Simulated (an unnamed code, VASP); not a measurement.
Two plane-wave programs on NaI

```
Na I
1.0
    -0.09043    3.22963    3.22963
     3.22963   -0.09043    3.22963
     3.13920    3.13920    0.00000
Na I
1 1
Direct
  0.00000 0.00000 0.00000
  0.50000 0.50000 0.50000
```

Change from the starting cell: shear_xy strain -5.6%.

Alike in both runs: task single point; functional HSE06; k mesh 6 × 6 × 6; no spin polarisation.

|  | VASP | unnamed code |
| --- | --- | --- |
| version | VASP 6.6.1 | unnamed code |
| potentials or method | VASP PAW PBE potentials, release 64 (Na_pv, I) | plane waves, PAW |
| plane-wave cutoff (eV) | 520 | 420 |
| occupations | gaussian, width 0.01 eV | fixed |
| valence electrons in the cell | 14 | 26 |

The unnamed code gave:

```
gap on the k mesh at the Fermi level (eV)                     : 4.54
pressure (GPa)                                                : 0.2
traceless stress, the component that is largest in VASP (GPa) : 0.43
```

Question: Which values does VASP return?

Answer: gap on the k mesh at the Fermi level (eV): 4.52; pressure (GPa): 0.2; traceless stress, the component that is largest in VASP (GPa): 0.43.

VASP's potentials hold 14 valence electrons a cell and the unnamed code's 26, so a difference there can come from the potentials and not from the codes. The unnamed code's warnings: stress exchange threshold loose, stress scf threshold loose.

Neither program's run includes spin-orbit coupling.

How long it took:

- unnamed code: 43 s of wall time on 4 threads of an Arm Neoverse V2, started by `dft run input.yaml --threads 4 --pin off --max-ram 5529MiB --backend cpu --events-out ev --progress --plain --runs-dir out`.

Each time is that of a single run on a shared host, so it is rough. A run may also have computed things that aren't shown. The unnamed code was a development build.
